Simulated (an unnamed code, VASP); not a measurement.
## Two plane-wave programs on MoH5

```
CELL_PARAMETERS angstrom
2.71798 0.00000 0.00000
0.00000 2.71798 0.00000
0.00000 0.00000 4.78366
ATOMIC_POSITIONS crystal
H 0.50000 0.50000 0.41166
H 0.50000 0.50000 0.58834
H 0.00000 0.00000 0.30034
H 0.00000 0.00000 0.69966
H 0.00000 0.00000 0.50000
Mo 0.50000 0.50000 0.00000
```

Alike in both runs: task single point; functional PBE; k mesh 14 × 14 × 8; occupations gaussian, width 0.1 eV; no spin polarisation; Hubbard terms Mo d U = 4.0 eV.

|  | VASP | unnamed code |
| --- | --- | --- |
| version | VASP 6.6.1 | unnamed code |
| potentials or method | VASP PAW PBE potentials, release 64 (H, Mo_sv) | scalar-relativistic, plane waves, PAW |
| plane-wave cutoff (eV) | 500 | 420 |
| valence electrons in the cell | 19 | 19 |

```csv
,VASP,unnamed code,unnamed code less VASP
gap on the k mesh at the Fermi level (eV),none,none,-
pressure (GPa),3.2,2.5,-0.67
"traceless stress, the component that is largest in VASP (GPa)",-2.32,-3.97,-1.655
rms of the force components (eV/Å),0.020,0.045,+0.0258
```

The programs project onto different local orbitals, so the same U acts differently, and such runs can settle in different states. Atom by atom the forces differ by 0.032 eV/Å (rms over components). A gap of «none» marks a metal or a gap that the smearing closes. The unnamed code's warnings: filled band counts differ across k points.

Cost of the runs:

- unnamed code: 23 s of wall time on 1 thread of an Intel Xeon at 2.5 GHz (Skylake/Cascade Lake), started by `dft run input.yaml --threads 1 --pin off --max-ram 2560MiB --backend cpu --events-out ev --progress --plain --runs-dir out`.

Each time is that of a single run on a shared host, so it is rough. A run may also have computed things that aren't shown. The unnamed code was a development build. These times show the scale of the cost.
